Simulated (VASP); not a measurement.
# LaV3As3 (Pm-3m) in VASP: further runs

LaV3As3 is run at these levels: PBE; tasks: single point.

All numbers are computed with VASP 6.6.1; they aren't measurements. Logs are shortened: lines on timing, memory, paths and dates and some standing lists are left out, and cuts for length are marked.

## 1. The cell of the first run

The structure is cubic, space group Pm-3m (No. 221). Conventional cell: a = 5.202 Å, b = 5.202 Å, c = 5.202 Å, α = 90.00°, β = 90.00°, γ = 90.00°. Within 3.4 Å of La (site symmetry m-3m) lie 6 V at 2.60 Å. Within 3.4 Å of V (site symmetry 4/mmm) lie 2 La at 2.60 Å and 4 As at 2.60 Å. As (site symmetry 4/mmm) has 4 V at 2.60 Å within 3.4 Å.

The cell was generated, and may not be a known phase.

## 2. Single point, PBE, collinear spin, ferromagnetic start

INCAR

```
PREC     = Accurate       # precision mode
ENCUT    = 500            # plane-wave cutoff, eV
EDIFF    = 1E-6           # SCF threshold, eV
ISMEAR   = 0              # smearing method
SIGMA    = 0.1            # smearing width, eV
LREAL    = False          # projectors in reciprocal space
LASPH    = True           # aspherical terms in the spheres
NELM     = 200            # most SCF steps
ALGO     = Normal         # electronic algorithm
ISIF     = 2              # what is computed and relaxed
LWAVE    = False          # write WAVECAR
LCHARG   = False          # write CHGCAR
ISPIN    = 2              # spin polarisation
MAGMOM   = 0 2 2 2 0 0 0  # initial moments
LORBIT   = 11             # projections on sites
LMAXMIX  = 6              # l up to which the mixer works
GGA      = PE             # functional
NBANDS   = 46             # bands
GGA_COMPAT= False
```

KPOINTS

```
regular mesh
0
Gamma
  4 4 4
```

POSCAR

```
LaV3As3
1.0
    5.2020206320      0.0000000000      0.0000000000
    0.0000000000      5.2020206320      0.0000000000
    0.0000000000      0.0000000000      5.2020206320
La V As
1 3 3
Direct
    0.5000000000      0.5000000000      0.5000000000
    0.5000000000      0.5000000000      0.0000000000
    0.0000000000      0.5000000000      0.5000000000
    0.5000000000      0.0000000000      0.5000000000
    0.5000000000      0.0000000000      0.0000000000
    0.0000000000      0.5000000000      0.0000000000
    0.0000000000      0.0000000000      0.5000000000
```

Potentials or basis: VASP PAW PBE potentials, release 64 (La, V_sv, As).

Launch:

```console
cat potpaw_PBE.64/La/POTCAR potpaw_PBE.64/V_sv/POTCAR potpaw_PBE.64/As/POTCAR > POTCAR
mpirun -np 1 vasp_std > vasp.out
```

OUTCAR:

```text
PREC = Accurate
   ENCUT = 500
   EDIFF = 1E-6
   ISMEAR = 0
   LREAL = False
   LASPH = True
   NELM = 200
   ISIF = 2
   ISPIN = 2
   LORBIT = 11
   GGA = PE

 ion  position               nearest neighbor table
   1  0.500  0.500  0.500-   2 2.60   3 2.60   4 2.60   2 2.60   4 2.60   3 2.60
   2  0.500  0.500  0.000-   1 2.60   5 2.60   6 2.60   1 2.60   5 2.60   6 2.60
   3  0.000  0.500  0.500-   1 2.60   6 2.60   7 2.60   6 2.60   7 2.60   1 2.60
   4  0.500  0.000  0.500-   1 2.60   5 2.60   7 2.60   5 2.60   1 2.60   7 2.60
   5  0.500  0.000  0.000-   2 2.60   4 2.60   4 2.60   2 2.60
   6  0.000  0.500  0.000-   2 2.60   3 2.60   3 2.60   2 2.60
   7  0.000  0.000  0.500-   3 2.60   4 2.60   3 2.60   4 2.60

  LATTYP: Found a simple cubic cell.
 ALAT       =     5.2020206320

  Lattice vectors:

 A1 = (   5.2020206320,   0.0000000000,   0.0000000000)
 A2 = (   0.0000000000,   5.2020206320,   0.0000000000)
 A3 = (   0.0000000000,   0.0000000000,   5.2020206320)

Analysis of symmetry for initial positions (statically):
=====================================================================
 Subroutine PRICEL returns:
 Original cell was already a primitive cell.

 Routine SETGRP: Setting up the symmetry group for a
 simple cubic supercell.

 Subroutine GETGRP returns: Found 48 space group operations
 (whereof 48 operations were pure point group operations)
 out of a pool of 48 trial point group operations.

The static configuration has the point symmetry O_h .

Analysis of symmetry for dynamics (positions and initial velocities):
=====================================================================
 Subroutine PRICEL returns:
 Original cell was already a primitive cell.

 Routine SETGRP: Setting up the symmetry group for a
 simple cubic supercell.

 Subroutine GETGRP returns: Found 48 space group operations
 (whereof 48 operations were pure point group operations)
 out of a pool of 48 trial point group operations.

The dynamic configuration has the point symmetry O_h .

Analysis of structural, dynamic, and magnetic symmetry:
=====================================================================
 Subroutine PRICEL returns:
 Original cell was already a primitive cell.

[... 139 lines left out ...]
   NGX = 19   NGY = 19   NGZ = 19

 number of electron      65.0000026 magnetization       3.8963319

 Free energy of the ion-electron system (eV)
  ---------------------------------------------------
  ext. energy  EPLUGINS =         0.00000000
  ---------------------------------------------------
  free energy    TOTEN  =       -42.40812200 eV

  energy without entropy =      -42.37877330  energy(sigma->0) =      -42.39344765

 E-fermi :   7.1185     XC(G=0): -10.6770

 val. band max:        7.0853453670   @ k =   0.5000   0.5000   0.5000
 cond. band min:       7.1194803331   @ k =   0.0000   0.0000   0.0000
 fundamental gap:      0.0341349662
 Fermi energy:         7.1185056107

 spin component 1

 k-point     1 :       0.0000    0.0000    0.0000
  band No.  band energies     occupation
      1     -57.5313      1.00000
      2     -57.5276      1.00000
      3     -57.5276      1.00000
      4     -31.4717      1.00000
      5     -31.4717      1.00000
      6     -31.4717      1.00000
[... 459 lines left out ...]
     43       9.0608      0.00000
     44       9.0608      0.00000
 Fermi energy:         7.1185056107

 spin component 2

 k-point     1 :       0.0000    0.0000    0.0000
  band No.  band energies     occupation
      1     -56.2854      1.00000
      2     -56.2814      1.00000
      3     -56.2814      1.00000
      4     -30.2429      1.00000
      5     -30.2429      1.00000
      6     -30.2429      1.00000
[... 459 lines left out ...]
     43       9.3821      0.00000
     44       9.3821      0.00000
 [bands above 44 left out]

------------------------ aborting loop because EDIFF is reached ----------------------------------------

  FORCE on cell =-STRESS in cart. coord.  units (eV):
  Direction    XX          YY          ZZ          XY          YZ          ZX
  --------------------------------------------------------------------------------------
  -------------------------------------------------------------------------------------
  Total       -0.1069040     -0.1069040     -0.1069040      0.0000000      0.0000000     -0.0000000
  in kB       -1.2167138     -1.2167138     -1.2167138      0.0000000      0.0000000     -0.0000000
  external PRESSURE =      -1.2167138 kB  Pullay stress =       0.0000000 kB

 VOLUME and BASIS-vectors are now :
 -----------------------------------------------------------------------------
  energy-cutoff  :      500.00
  volume of cell :      140.77
      direct lattice vectors                 reciprocal lattice vectors
     5.202020632  0.000000000  0.000000000     0.192232994  0.000000000  0.000000000
     0.000000000  5.202020632  0.000000000     0.000000000  0.192232994  0.000000000
     0.000000000  0.000000000  5.202020632     0.000000000  0.000000000  0.192232994

 POSITION                                       TOTAL-FORCE (eV/Angst)
 -----------------------------------------------------------------------------------
      2.60101      2.60101      2.60101         0.000000      0.000000      0.000000
      2.60101      2.60101      0.00000         0.000000      0.000000      0.000000
      0.00000      2.60101      2.60101         0.000000      0.000000      0.000000
      2.60101      0.00000      2.60101         0.000000      0.000000      0.000000
      2.60101      0.00000      0.00000         0.000000      0.000000      0.000000
      0.00000      2.60101      0.00000         0.000000      0.000000      0.000000
      0.00000      0.00000      2.60101         0.000000      0.000000      0.000000
 -----------------------------------------------------------------------------------
    total drift:                               -0.000000      0.000000     -0.000000

  FREE ENERGIE OF THE ION-ELECTRON SYSTEM (eV)
  ---------------------------------------------------
  free  energy   TOTEN  =       -42.4081219967 eV

  energy  without entropy=      -42.3787732954  energy(sigma->0) =      -42.39344765

 total charge

# of ion       s       p       d       f       tot
--------------------------------------------------
    1        2.051   5.469   1.518   0.341   9.379
    2        2.244   6.122   3.241   0.000  11.606
    3        2.244   6.122   3.241   0.000  11.606
    4        2.244   6.122   3.241   0.000  11.606
    5        1.234   1.471   0.031   0.000   2.736
    6        1.234   1.471   0.031   0.000   2.736
    7        1.234   1.471   0.031   0.000   2.736
--------------------------------------------------
tot         12.482  28.250  11.334   0.341  52.407

 magnetization (x)

# of ion       s       p       d       f       tot
--------------------------------------------------
    1        0.043   0.016   0.008   0.115   0.183
    2        0.021   0.006   1.260   0.000   1.287
    3        0.021   0.006   1.260   0.000   1.287
    4        0.021   0.006   1.260   0.000   1.287
    5       -0.009  -0.102   0.004   0.000  -0.106
    6       -0.009  -0.102   0.004   0.000  -0.106
    7       -0.009  -0.102   0.004   0.000  -0.106
--------------------------------------------------
tot          0.079  -0.271   3.800   0.115   3.724
```

OSZICAR:

```text
N       E                     dE             d eps       ncg     rms          rms(c)
DAV:   1     0.800864100468E+03    0.80086E+03   -0.32024E+04  2224   0.177E+03
DAV:   2     0.458015156509E+02   -0.75506E+03   -0.72327E+03  1958   0.472E+02
DAV:   3    -0.424867481401E+02   -0.88288E+02   -0.82019E+02  2240   0.158E+02
[... 18 lines left out ...]
DAV:  22    -0.424081046804E+02   -0.11916E-04   -0.13019E-04  2866   0.324E-02    0.108E-02
DAV:  23    -0.424081130385E+02   -0.83582E-05   -0.10991E-04  2226   0.304E-02    0.508E-03
DAV:  24    -0.424081182305E+02   -0.51919E-05   -0.63974E-05  2594   0.203E-02    0.587E-03
DAV:  25    -0.424081209530E+02   -0.27226E-05   -0.51232E-05  2202   0.211E-02    0.282E-03
DAV:  26    -0.424081219035E+02   -0.95048E-06   -0.15254E-05  2262   0.107E-02    0.220E-03
DAV:  27    -0.424081219967E+02   -0.93165E-07   -0.65087E-07  1362   0.520E-03
   1 F= -.42408122E+02 E0= -.42393448E+02  d E =-.293487E-01  mag=     3.8968
```

stdout:

```text
POSCAR found type information on POSCAR LaV As
 POSCAR found :  3 types and       7 ions
 scaLAPACK will be used
 LDA part: xc-table for (Slater+PW92), standard interpolation
 POSCAR, INCAR and KPOINTS ok, starting setup
 FFT: planning ... GRIDC
 FFT: planning ... GRID_SOFT
 FFT: planning ... GRID
 WAVECAR not read
 entering main loop
```

Run time: 10 min. Hardware: 1 thread of Intel Xeon 8259CL, shared host; peak memory 0.35 GiB.

What came out:

* Free energy: -42.4081 eV
* Pressure: -0.1 GPa
* Net moment: 3.90 μB per cell
* Site moments: La +0.18; V +1.29; As -0.11 μB
* Valence electrons inside the program's atomic spheres: La 9.38; V 11.61; As 2.74

Caveat: spin-orbit coupling is left out, which moves the levels of the heavy elements.

## 3. Single point, PBE, collinear spin, ferromagnetic start

This run uses another cell than the first one, of 21.54 Å³/atom.

INCAR

```
SYSTEM = LaV3As3
PREC = Accurate
ENCUT = 500
EDIFF = 1E-6
ISMEAR = 0
SIGMA = 0.1
LREAL = .FALSE.
LASPH = .TRUE.
NELM = 200
ALGO = Normal
ISIF = 2
LWAVE = .FALSE.
LCHARG = .FALSE.
ISPIN = 2
MAGMOM = 0 2 2 2 0 0 0
LORBIT = 11
LMAXMIX = 6
GGA = PE
NBANDS = 46
GGA_COMPAT = .FALSE.
```

KPOINTS

```
Automatic mesh
0
G
  4 4 4
  0 0 0
```

POSCAR: that of step 2 with these lines changed.

```diff
@@ -2,5 +2,5 @@
 1.0
-    5.2020206320      0.0000000000      0.0000000000
-    0.0000000000      5.2020206320      0.0000000000
-    0.0000000000      0.0000000000      5.2020206320
+    5.3224367400      0.0000000000      0.0000000000
+    0.0000000000      5.3224367400      0.0000000000
+    0.0000000000      0.0000000000      5.3224367400
 La V As
```

Potentials or basis: VASP PAW PBE potentials, release 64 (La, V_sv, As).

Launch:

```console
cat potpaw_PBE.64/La/POTCAR potpaw_PBE.64/V_sv/POTCAR potpaw_PBE.64/As/POTCAR > POTCAR
mpirun -np 1 vasp_std > vasp.out
```

It took 10 min on 1 thread of Intel Xeon 8259CL, shared host; peak memory 0.35 GiB.

Results (log left out):

* Free energy: -42.2465 eV
* Pressure: -4.9 GPa
* Net moment: 4.15 μB per cell
* Site moments: La +0.14; V +1.41; As -0.12 μB
* Valence electrons inside the program's atomic spheres: La 9.23; V 11.52; As 2.70

Levels at points of the mesh, in eV from the Fermi level:
Spin up:
```tsv
k point	band 32	band 33	band 34	band 35	band 36	band 37
(0.00, 0.00, 0.00)	-0.47	-0.47	-0.47	0.03	0.24	0.24
(0.50, 0.00, 0.00)	-0.70	-0.70	-0.65	0.18	0.18	0.24
(0.50, 0.50, 0.00)	-0.17	-0.17	0.29	0.29	0.35	0.35
(0.50, 0.50, 0.50)	-0.15	-0.15	-0.15	0.50	0.50	0.50
```
Spin down:
| k point | band 26 | band 27 | band 28 | band 29 | band 30 | band 31 | band 32 | band 33 | band 34 | band 35 |
| --- | --- | --- | --- | --- | --- | --- | --- | --- | --- | --- |
| (0.00, 0.00, 0.00) | -1.46 | -1.46 | -1.46 | -1.29 | -1.29 | -0.19 | 0.56 | 0.56 | 0.56 | 0.82 |
| (0.50, 0.00, 0.00) | -1.71 | -1.16 | -1.09 | -0.78 | -0.78 | -0.56 | 0.38 | 0.38 | 0.53 | 1.09 |
| (0.50, 0.50, 0.00) | -2.30 | -2.13 | -0.82 | 0.18 | 0.48 | 0.85 | 0.96 | 0.96 | 1.21 | 1.23 |
| (0.50, 0.50, 0.50) | -2.44 | 0.05 | 0.05 | 0.77 | 0.99 | 0.99 | 0.99 | 1.00 | 1.00 | 1.00 |

Caveat: the cell stands under tension; spin-orbit coupling is left out, which moves the levels of the heavy elements.
